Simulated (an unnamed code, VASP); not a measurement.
# Two plane-wave programs on Ta

INCAR

```
PREC = Accurate
ENCUT = 520
EDIFF = 1E-7
ISMEAR = 0
SIGMA = 0.03
LREAL = F
LASPH = T
NELM = 80
ALGO = Normal
ISIF = 2
LWAVE = F
LCHARG = T
GGA = CA
LELF = T
LVHAR = T
NBANDS = 12
```

The input KPOINTS:

```
Automatic mesh
0
Gamma
  14 14 14
```

File POSCAR:

```
Ta
1.0
   -1.6276710318      1.6276710318      1.6276710318
    1.6276710318     -1.6276710318      1.6276710318
    1.6276710318      1.6276710318     -1.6276710318
Ta
1
Direct
    0.0000000000      0.0000000000      0.0000000000
```

Input for the unnamed code:

```yaml
crystal:
  lattice:
    - [-1.6276710318, 1.6276710318, 1.6276710318]
    - [1.6276710318, -1.6276710318, 1.6276710318]
    - [1.6276710318, 1.6276710318, -1.6276710318]
  atoms:
    - { symbol: Ta, position: [0.0, 0.0, 0.0] }
hamiltonian:
  xc: lda
  pseudopotentials:
    kind: paw
    paw:
      Ta: "pseudopotentials/Ta.paw"
basis:
  ecutwfc: 420
  fft_grid_basis: typed
kpoints:
  mp_grid: { grid: [14, 14, 14], shift: [0, 0, 0] }
magnetization:
  spin_polarized: false
scf:
  occupations: { method: gaussian, width: 0.03 }
  lower_state_search: "off"
output:
  stress: true
  write_density: true
  write_potential: true
  elf: true
  volumetric_format: npy
```

Alike in both runs: task single point; functional LDA; k mesh 14 × 14 × 14; occupations gaussian, width 0.03 eV; no spin polarisation.

```csv
,VASP,unnamed code
version,VASP 6.6.1,unnamed code
potentials or method,"VASP PAW LDA potentials, release 64 (Ta_pv), cutoff 520 eV","plane waves (420 eV) with PAW, scalar-relativistic"
valence electrons in the cell,11,13
```

The unnamed code gave:

- pressure (GPa): 0.0

Which values does VASP return?

Pressure (GPa): 0.9.

LDA's correlation is that of Perdew and Zunger in VASP and of Perdew and Wang (1992) in the unnamed code. VASP's potentials hold 11 valence electrons a cell and the unnamed code's 13, so a difference there can come from the potentials and not from the codes.

Neither program's run includes spin-orbit coupling.

Time and hardware:

|  | unnamed code | VASP |
| --- | --- | --- |
| wall time | 0.98 s | not given |
| run on | 2 threads | 1 core |
| processor | Arm Neoverse V1 | Intel Xeon 6975P-C |
| launch command | `dft run input.yaml --threads 2 --pin off --max-ram 5120MiB --backend cpu --events-out ev --progress --plain --runs-dir out` | `mpirun -np 1 vasp_std > vasp.out` |

Each run was timed once on a host shared with other jobs, which can slow it. A time includes anything else that the run computed. The unnamed code was a development build. These times show the scale of the cost.
